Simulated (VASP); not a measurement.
# Ca8IF15 (a cell with a defect) in VASP: electric field gradients with PBE

Aim: the electric field gradients of Ca8IF15 (a cell with a defect) with PBE.

Everything below comes from runs of VASP 6.6.1. Logs are shortened: lines on timing, memory, paths and dates and some standing lists are left out, and cuts for length are marked.

**1. The cell of the first run**

The cell holds a defect, 24 atoms: a = 7.724 Å, b = 7.724 Å, c = 7.724 Å, α = 60.00°, β = 60.00°, γ = 60.00°.

**2. Electric field gradients, PBE**

INCAR reads:

```
ALGO     = Normal         # electronic algorithm
EDIFF    = 1E-8           # SCF threshold, eV
ENCUT    = 520            # plane-wave cutoff, eV
GGA      = PE             # functional
GGA_COMPAT= F            
ISIF     = 2              # what is computed and relaxed
ISMEAR   = 1              # smearing method
LASPH    = T              # aspherical terms in the spheres
LCHARG   = F              # write CHGCAR
LEFG     = T            
LREAL    = F              # projectors in reciprocal space
LWAVE    = F              # write WAVECAR
NBANDS   = 114            # bands
NELM     = 120            # most SCF steps
PREC     = Accurate       # precision mode
SIGMA    = 0.025          # smearing width, eV
```

KPOINTS reads:

```
k-points
0
Gamma
  3 3 3
```

POSCAR reads:

```
Ca8IF15
1.0
    0.0000000000      5.4620000000      5.4620000000
    5.4620000000      0.0000000000      5.4620000000
    5.4620000000      5.4620000000      0.0000000000
Ca I F
8 1 15
Direct
    0.0000000000      0.0000000000      0.0000000000
    0.0000000000      0.0000000000      0.5000000000
    0.0000000000      0.5000000000      0.0000000000
    0.0000000000      0.5000000000      0.5000000000
    0.5000000000      0.0000000000      0.0000000000
    0.5000000000      0.0000000000      0.5000000000
    0.5000000000      0.5000000000      0.0000000000
    0.5000000000      0.5000000000      0.5000000000
    0.1250000000      0.1250000000      0.1250000000
    0.1250000000      0.1250000000      0.6250000000
    0.1250000000      0.6250000000      0.1250000000
    0.1250000000      0.6250000000      0.6250000000
    0.6250000000      0.1250000000      0.1250000000
    0.6250000000      0.1250000000      0.6250000000
    0.6250000000      0.6250000000      0.1250000000
    0.6250000000      0.6250000000      0.6250000000
    0.3750000000      0.3750000000      0.3750000000
    0.3750000000      0.3750000000      0.8750000000
    0.3750000000      0.8750000000      0.3750000000
    0.3750000000      0.8750000000      0.8750000000
    0.8750000000      0.3750000000      0.3750000000
    0.8750000000      0.3750000000      0.8750000000
    0.8750000000      0.8750000000      0.3750000000
    0.8750000000      0.8750000000      0.8750000000
```

Potentials or basis: VASP PAW PBE potentials, release 64 (Ca_sv, I, F).

Launch:

```
$ cat potpaw_PBE.64/Ca_sv/POTCAR potpaw_PBE.64/I/POTCAR potpaw_PBE.64/F/POTCAR > POTCAR
$ mpirun -np 1 vasp_std > vasp.out
```

OUTCAR:

```text
EDIFF = 1E-8
   ENCUT = 520
   GGA = PE
   ISIF = 2
   ISMEAR = 1
   LASPH = T
   LREAL = F
   NELM = 120
   PREC = Accurate

 ion  position               nearest neighbor table
   1  0.000  0.000  0.000-   9 2.37  10 2.37  11 2.37  13 2.37  20 2.37  22 2.37  23 2.37  24 2.37

   2  0.000  0.000  0.500-   9 2.37  10 2.37  12 2.37  14 2.37  19 2.37  21 2.37  23 2.37  24 2.37

   3  0.000  0.500  0.000-   9 2.37  11 2.37  12 2.37  15 2.37  18 2.37  21 2.37  22 2.37  24 2.37
[... 14 lines left out ...]
  11  0.125  0.625  0.125-   1 2.37   3 2.37   4 2.37   7 2.37
  12  0.125  0.625  0.625-   2 2.37   3 2.37   4 2.37   8 2.37
  13  0.625  0.125  0.125-   1 2.37   5 2.37   6 2.37   7 2.37
  14  0.625  0.125  0.625-   2 2.37   5 2.37   6 2.37   8 2.37
  15  0.625  0.625  0.125-   3 2.37   5 2.37   7 2.37   8 2.37
  16  0.625  0.625  0.625-   4 2.37   6 2.37   7 2.37   8 2.37
  17  0.375  0.375  0.375-   4 2.37   6 2.37   7 2.37   8 2.37
  18  0.375  0.375  0.875-   3 2.37   5 2.37   7 2.37   8 2.37   9 2.73
  19  0.375  0.875  0.375-   2 2.37   5 2.37   6 2.37   8 2.37   9 2.73
  20  0.375  0.875  0.875-   1 2.37   5 2.37   6 2.37   7 2.37   9 2.73
  21  0.875  0.375  0.375-   2 2.37   3 2.37   4 2.37   8 2.37   9 2.73
  22  0.875  0.375  0.875-   1 2.37   3 2.37   4 2.37   7 2.37   9 2.73
  23  0.875  0.875  0.375-   1 2.37   2 2.37   4 2.37   6 2.37   9 2.73
  24  0.875  0.875  0.875-   1 2.37   2 2.37   3 2.37   5 2.37

  LATTYP: Found a face centered cubic cell.
 ALAT       =    10.9240000000

  Lattice vectors:

 A1 = (   0.0000000000,   5.4620000000,   5.4620000000)
 A2 = (   5.4620000000,   0.0000000000,   5.4620000000)
 A3 = (   5.4620000000,   5.4620000000,   0.0000000000)

Analysis of symmetry for initial positions (statically):
=====================================================================
 Subroutine PRICEL returns:
 Original cell was already a primitive cell.

 Routine SETGRP: Setting up the symmetry group for a
 face centered cubic supercell.

 Subroutine GETGRP returns: Found 24 space group operations
 (whereof  6 operations were pure point group operations)
 out of a pool of 48 trial point group operations.

The static configuration has the point symmetry C_3v.
 The point group associated with its full space group is T_d .

Analysis of symmetry for dynamics (positions and initial velocities):
=====================================================================
 Subroutine PRICEL returns:
 Original cell was already a primitive cell.

 Routine SETGRP: Setting up the symmetry group for a
 face centered cubic supercell.

 Subroutine GETGRP returns: Found 24 space group operations
 (whereof  6 operations were pure point group operations)
 out of a pool of 48 trial point group operations.

The dynamic configuration has the point symmetry C_3v.
 The point group associated with its full space group is T_d .

 Subroutine INISYM returns: Found 24 space group operations
 (whereof  6 operations are pure point group operations),
 and found     1 'primitive' translations

----------------------------------------------------------------------------------------

                                     Primitive cell

  volume of cell :     325.9005

  direct lattice vectors                    reciprocal lattice vectors
     0.000000000  5.462000000  5.462000000    -0.091541560  0.091541560  0.091541560
     5.462000000  0.000000000  5.462000000     0.091541560 -0.091541560  0.091541560
     5.462000000  5.462000000  0.000000000     0.091541560  0.091541560 -0.091541560

  length of vectors
     7.724434478  7.724434478  7.724434478     0.158554633  0.158554633  0.158554633

  position of ions in fractional coordinates (direct lattice)
     0.000000000  0.000000000  0.000000000
     0.000000000  0.000000000  0.500000000
     0.000000000  0.500000000  0.000000000
     0.000000000  0.500000000  0.500000000
     0.500000000  0.000000000  0.000000000
     0.500000000  0.000000000  0.500000000
[... 16 lines left out ...]
     0.875000000  0.875000000  0.375000000
     0.875000000  0.875000000  0.875000000

  ion indices of the primitive-cell ions
   primitive index   ion index
[... 84 lines left out ...]
   TEBEG  =    0.0;   TEEND  =   0.0 temperature during run
   PSTRESS=    0.0 pullay stress
   NELECT =     192.0000    total number of electrons
   NUPDOWN=      -1.0000    fix difference up-down
   EMIN   =  10.00;   EMAX   =-10.00  energy-range for DOS
   EFERMI =   0.00;   METHOD = LEGACY
   ISMEAR =     1;   SIGMA  =   0.03  broadening in eV -4-tet -1-fermi 0-gaus
   EFERMI_NEDOS =   21; number of points for ismear=-14 and -15
   IALGO  =     38    algorithm
   IMIX   =      4    mixing-type and parameters
     AMIX     =   0.40;   BMIX     =  1.00
     AMIX_MAG =   1.60;   BMIX_MAG =  1.00
  volume/ion in A,a.u.               =      13.58        91.64
  Fermi-wavevector in a.u.,A,eV,Ry     =   1.372398  2.593457 25.626266  1.883477
  Thomas-Fermi vector in A             =   2.498009
   LORBIT       =      0    0 simple, 1 ext, 2 COOP (PROOUT), +10 PAW based schemes
   GGA     = PE    functional components
   LHFCALC =     F    Hartree Fock is set to
   AEXX    =    0.0000 exact exchange contribution
   IVDW    =     0    specifies the selected vdW correction
   LEPSILON=     F    determine dielectric tensor
   LRPA    =     F    only Hartree local field effects (RPA)
 non-spin polarized calculation
 Methfessel and Paxton  Order N= 1 SIGMA  =   0.03
  energy-cutoff  :      520.00
  volume of cell :      325.90
 maximum number of plane-waves:      8801
 NGX is ok and might be reduce to    60
   NGX = 29   NGY = 29   NGZ = 29

 number of electron     191.9999905 magnetization

 Free energy of the ion-electron system (eV)
  ---------------------------------------------------
  ext. energy  EPLUGINS =         0.00000000
  ---------------------------------------------------
  free energy    TOTEN  =      -124.96306438 eV

  energy without entropy =     -124.96429168  energy(sigma->0) =     -124.96347348

 E-fermi :   1.3721     XC(G=0):  -9.8998

 val. band max:        1.3607251920   @ k =   0.0000   0.0000   0.0000
 cond. band min:       7.2858422791   @ k =   0.0000   0.0000   0.0000
 fundamental gap:      5.9251170871
 Fermi energy:         1.3721114852

 k-point     1 :       0.0000    0.0000    0.0000
  band No.  band energies     occupation
      1     -36.1557      2.00000
      2     -36.1299      2.00000
      3     -36.1299      2.00000
      4     -36.1299      2.00000
      5     -36.0773      2.00000
      6     -36.0457      2.00000
[... 433 lines left out ...]
    107       8.9049      0.00000
    108       9.1001      0.00000
 [bands above 108 left out]

------------------------ aborting loop because EDIFF is reached ----------------------------------------

  FORCE on cell =-STRESS in cart. coord.  units (eV):
  Direction    XX          YY          ZZ          XY          YZ          ZX
  --------------------------------------------------------------------------------------
  -------------------------------------------------------------------------------------
  Total       33.6354477     33.6354477     33.6354477      0.0000000      0.0000000      0.0000000
  in kB      165.3570488    165.3570488    165.3570488      0.0000000      0.0000000      0.0000000
  external PRESSURE =     165.3570488 kB  Pullay stress =       0.0000000 kB

 VOLUME and BASIS-vectors are now :
 -----------------------------------------------------------------------------
  energy-cutoff  :      520.00
  volume of cell :      325.90
      direct lattice vectors                 reciprocal lattice vectors
     0.000000000  5.462000000  5.462000000    -0.091541560  0.091541560  0.091541560
     5.462000000  0.000000000  5.462000000     0.091541560 -0.091541560  0.091541560
     5.462000000  5.462000000  0.000000000     0.091541560  0.091541560 -0.091541560

 POSITION                                       TOTAL-FORCE (eV/Angst)
 -----------------------------------------------------------------------------------
      0.00000      0.00000      0.00000        -4.210546     -4.210546     -4.210546
      2.73100      2.73100      0.00000         4.210546      4.210546     -4.210546
      2.73100      0.00000      2.73100         4.210546     -4.210546      4.210546
      5.46200      2.73100      2.73100        -0.018366      0.018366      0.018366
      0.00000      2.73100      2.73100        -4.210546      4.210546      4.210546
      2.73100      5.46200      2.73100         0.018366     -0.018366      0.018366
[... 16 lines left out ...]
      6.82750      6.82750      9.55850        -0.000000     -0.000000     -0.885312
      9.55850      9.55850      9.55850        -0.000000     -0.000000     -0.000000
 -----------------------------------------------------------------------------------
    total drift:                                0.000000      0.000000      0.000000

  FREE ENERGIE OF THE ION-ELECTRON SYSTEM (eV)
  ---------------------------------------------------
  free  energy   TOTEN  =      -124.9630643751 eV

  energy  without entropy=     -124.9642916753  energy(sigma->0) =     -124.96347348

 Electric field gradients (V/A^2)
---------------------------------------------------------------------
 ion       V_xx      V_yy      V_zz      V_xy      V_xz      V_yz
---------------------------------------------------------------------
   1      -0.000    -0.000     0.000   -17.291   -17.291   -17.291
   2      -0.000    -0.000     0.000   -17.291    17.291    17.291
   3      -0.000     0.000    -0.000    17.291   -17.291    17.291
   4      -0.000     0.000     0.000     0.016     0.016    -0.016
   5       0.000    -0.000    -0.000    17.291    17.291   -17.291
   6       0.000    -0.000     0.000     0.016    -0.016     0.016
[... 16 lines left out ...]
  23       1.993     1.993    -3.986    -0.752    -0.002    -0.002
  24       0.000     0.000    -0.000    -0.002    -0.002    -0.002
---------------------------------------------------------------------

 Electric field gradients after diagonalization (V/A^2)
 (convention: |V_zz| > |V_xx| > |V_yy|)
----------------------------------------------------------------------
 ion       V_xx      V_yy      V_zz     asymmetry (V_yy - V_xx)/ V_zz
----------------------------------------------------------------------
   1      17.291    17.291   -34.583       0.000
   2      17.291    17.291   -34.582       0.000
   3      17.291    17.291   -34.582       0.000
   4       0.016     0.015    -0.031       0.026
   5      17.291    17.291   -34.582       0.000
   6       0.016     0.015    -0.031       0.026
[... 16 lines left out ...]
  23       2.745     1.241    -3.986       0.377
  24       0.002     0.002    -0.004       0.000
----------------------------------------------------------------------

           NMR quadrupolar parameters

 Cq : quadrupolar parameter    Cq=e*Q*V_zz/h
 eta: asymmetry parameters     (V_yy - V_xx)/ V_zz
 Q  : nuclear electric quadrupole moment in mb (millibarn)
----------------------------------------------------------------------
 ion       Cq(MHz)       eta       Q (mb)
----------------------------------------------------------------------
   1      -0.084       0.000       1.000
   2      -0.084       0.000       1.000
   3      -0.084       0.000       1.000
   4      -0.000       0.026       1.000
   5      -0.084       0.000       1.000
   6      -0.000       0.026       1.000
[... 16 lines left out ...]
  23      -0.010       0.377       1.000
  24      -0.000       0.000       1.000
----------------------------------------------------------------------
```

Run time: 6.1 min. Hardware: 1 thread of Intel Xeon (Emerald Rapids), shared host; peak memory 0.55 GiB.

Results:

- Free energy: -124.9631 eV
- Pressure: 16.5 GPa
- Largest force: 7.293 eV/Å
- Band gap on the k mesh: 5.93 eV
- Largest electric field gradient by atom: Ca -34.6, -0.0 (each value once); I +0.0; F -2.0, -0.0, -4.0 (each value once) V/Å²

Forces on the atoms (eV/Å):
```
Ca  -4.211 -4.211 -4.211
Ca   4.211  4.211 -4.211
Ca   4.211 -4.211  4.211
Ca  -0.018  0.018  0.018
Ca  -4.211  4.211  4.211
Ca   0.018 -0.018  0.018
Ca   0.018  0.018 -0.018
Ca  -0.018 -0.018 -0.018
I    0.000  0.000  0.000
F    0.000  0.000  0.061
F    0.000  0.061  0.000
F   -0.061  0.000  0.000
F    0.061  0.000  0.000
F    0.000 -0.061  0.000
F    0.000  0.000 -0.061
F    0.000  0.000  0.000
F    0.000  0.000  0.000
F    0.000  0.000  0.885
F    0.000  0.885  0.000
F   -0.885  0.000  0.000
F    0.885  0.000  0.000
F    0.000 -0.885  0.000
F    0.000  0.000 -0.885
F    0.000  0.000  0.000
```

Electric field gradients, principal values (V/Å²):
```tsv
atom	least	middle	greatest (by size)
1 Ca	17.291	17.291	-34.583
2 Ca	17.291	17.291	-34.582
3 Ca	17.291	17.291	-34.582
4 Ca	0.015	0.016	-0.031
5 Ca	17.291	17.291	-34.582
6 Ca	0.015	0.016	-0.031
7 Ca	0.015	0.016	-0.031
8 Ca	0.016	0.016	-0.032
9 I	-0.001	0.001	0.001
10 F	0.514	1.486	-2.000
11 F	0.514	1.486	-2.000
12 F	0.509	1.491	-2.000
13 F	0.514	1.486	-2.000
14 F	0.509	1.491	-2.000
15 F	0.509	1.491	-2.000
16 F	0.002	0.002	-0.004
17 F	0.002	0.002	-0.004
18 F	1.245	2.742	-3.986
19 F	1.245	2.742	-3.986
20 F	1.241	2.745	-3.986
21 F	1.245	2.742	-3.986
22 F	1.241	2.745	-3.986
23 F	1.241	2.745	-3.986
24 F	0.002	0.002	-0.004
```

Caveat: without QUAD_EFG the Cq values of the log hold for a quadrupole moment of 1 mb, not for the nuclei; spin-orbit coupling is left out, which moves the levels of the heavy elements.
